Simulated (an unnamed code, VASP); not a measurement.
**Two plane-wave programs on PtS2**

POSCAR

```
PtS2
1.0
    3.5026231944      0.0000000000      0.0000000000
   -1.7513115972      3.0640006729      0.0000000000
    0.0000000000      0.0000000000     29.6849614792
Pt S
1 2
Direct
    0.0000000000      0.0000000000      0.3031838194
    0.3322708528      0.6645417055      0.3452684265
    0.6677291472      0.3354582945      0.2610992123
```

The input INCAR.step1:

```
SYSTEM = PtS2
PREC = Accurate
ENCUT = 400
EDIFF = 1E-5
ISMEAR = 0
SIGMA = 0.01
LREAL = .FALSE.
LASPH = .TRUE.
NELM = 120
ALGO = Normal
ISIF = 2
LWAVE = .TRUE.
LCHARG = .FALSE.
LDIPOL = .TRUE.
IDIPOL = 3
DIPOL = 0.5 0.5 0.303
NBANDS = 18
GGA = PE
GGA_COMPAT = .FALSE.
NELMDL = -8
```

File INCAR.step2:

```
SYSTEM = PtS2
PREC = Accurate
ENCUT = 400
EDIFF = 1E-6
ISMEAR = 0
SIGMA = 0.01
LREAL = .FALSE.
LASPH = .TRUE.
NELM = 120
ALGO = Normal
ISIF = 2
LWAVE = .FALSE.
LCHARG = .FALSE.
LDIPOL = .TRUE.
IDIPOL = 3
DIPOL = 0.5 0.5 0.303
GGA = PE
LHFCALC = .TRUE.
HFSCREEN = 0.2079
PRECFOCK = Normal
NBANDS = 18
ISTART = 1
GGA_COMPAT = .FALSE.
```

Contents of KPOINTS:

```
Automatic mesh
0
G
  6 6 1
  0 0 0
```

Input for the unnamed code:

```yaml
crystal:
  lattice:
    - [3.5026231944, 0.0, 0.0]
    - [-1.7513115972, 3.0640006729, 0.0]
    - [0.0, 0.0, 29.6849614792]
  atoms:
    - { symbol: Pt, position: [0.0, 0.0, 0.3031838194] }
    - { symbol: S, position: [0.3322708528, 0.6645417055, 0.3452684265] }
    - { symbol: S, position: [0.6677291472, 0.3354582945, 0.2610992123] }
  periodic: [true, true, false]
kpoints:
  mp_grid: { grid: [6, 6, 1] }
  band_path:
    path:
      - [0.0, 0.0, 0.0]
      - [0.5, 0.0, 0.0]
      - [0.3333333333, 0.3333333333, 0.0]
      - [0.2, 0.0, 0.0]
      - [0.166667, -0.083333, 0.0]
      - [0.0, 0.234375, 0.0]
    npoints: 1
hamiltonian:
  xc: hse06
scf:
  occupations: { method: fixed }
  n_extra_bands: 4
output:
  forces: true
  stress: true
  eigenvalues: true
```

Change from the starting cell: uniaxial_x strain -1.0%.

Alike in both runs: task single point; functional HSE06; k mesh 6 × 6 × 1; no spin polarisation.

|  | VASP | unnamed code |
| --- | --- | --- |
| version | VASP 6.6.1 | unnamed code |
| potentials or method | VASP PAW PBE potentials, release 64 (Pt, S) | plane waves, PAW |
| plane-wave cutoff (eV) | 400 | 420 |
| occupations | gaussian, width 0.01 eV | fixed |
| valence electrons in the cell | 22 | 30 |

VASP gave:

| Property | Result |
| --- | --- |
| gap on the k mesh at the Fermi level (eV) | 2.93 |
| rms of the force components (eV/Å) | 0.159 |

What did the unnamed code give for the same quantities?

gap on the k mesh at the Fermi level (eV): 2.95; rms of the force components (eV/Å): 0.142.

Atom by atom the forces differ by 0.017 eV/Å (rms over components). VASP's potentials hold 22 valence electrons a cell and the unnamed code's 30, so a difference there can come from the potentials and not from the codes. The unnamed code's warnings: stress exchange threshold loose, stress scf threshold loose.

Spin-orbit coupling is off throughout.

How long it took:

- unnamed code: 28 s of wall time on 1 NVIDIA H100 GPU, with 2 threads of an AMD EPYC 7R13 (Zen 3).

Each time is that of a single run on a host shared with other jobs, which can slow it. A time includes anything else that the run computed. The unnamed code was a development build. These times show the scale of the cost.
